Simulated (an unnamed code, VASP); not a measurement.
# RbSrCl3 in VASP and in the unnamed code

```
CELL_PARAMETERS angstrom
5.69630 0.00000 0.00000
0.00000 5.69630 0.00000
0.00000 0.00000 5.69630
ATOMIC_POSITIONS crystal
Rb 0.50000 0.50000 0.55486
Sr 0.00000 0.00000 0.00000
Cl 0.50000 0.00000 0.00000
Cl 0.00000 0.50000 0.00000
Cl 0.00000 0.00000 0.50000
```

Change from the starting cell: all Rb atoms moved +0.312 Å, as atom 1 along Cartesian [0 0 1].

Alike in both runs: task single point; functional LDA; k mesh 4 × 4 × 4; occupations gaussian, width 0.05 eV; no spin polarisation.

|  | VASP | unnamed code |
| --- | --- | --- |
| version | VASP 6.6.1 | unnamed code |
| potentials or method | VASP PAW LDA potentials, release 64 (Rb_sv, Sr_sv, Cl) | scalar-relativistic, plane waves, PAW |
| plane-wave cutoff (eV) | 520 | 420 |
| valence electrons in the cell | 40 | 40 |

```csv
,VASP,unnamed code,unnamed code less VASP
gap on the k mesh at the Fermi level (eV),4.25,4.24,-0.009
least direct gap on the mesh (eV),4.46,4.46,-0.001
pressure (GPa),-2.2,-2.2,-0.07
rms of the force components (eV/Å),0.051,0.051,+0.0002
```

LDA's correlation is that of Perdew and Zunger in VASP and of Perdew and Wang (1992) in the unnamed code. Atom by atom the forces differ by 0.000 eV/Å (rms over components).
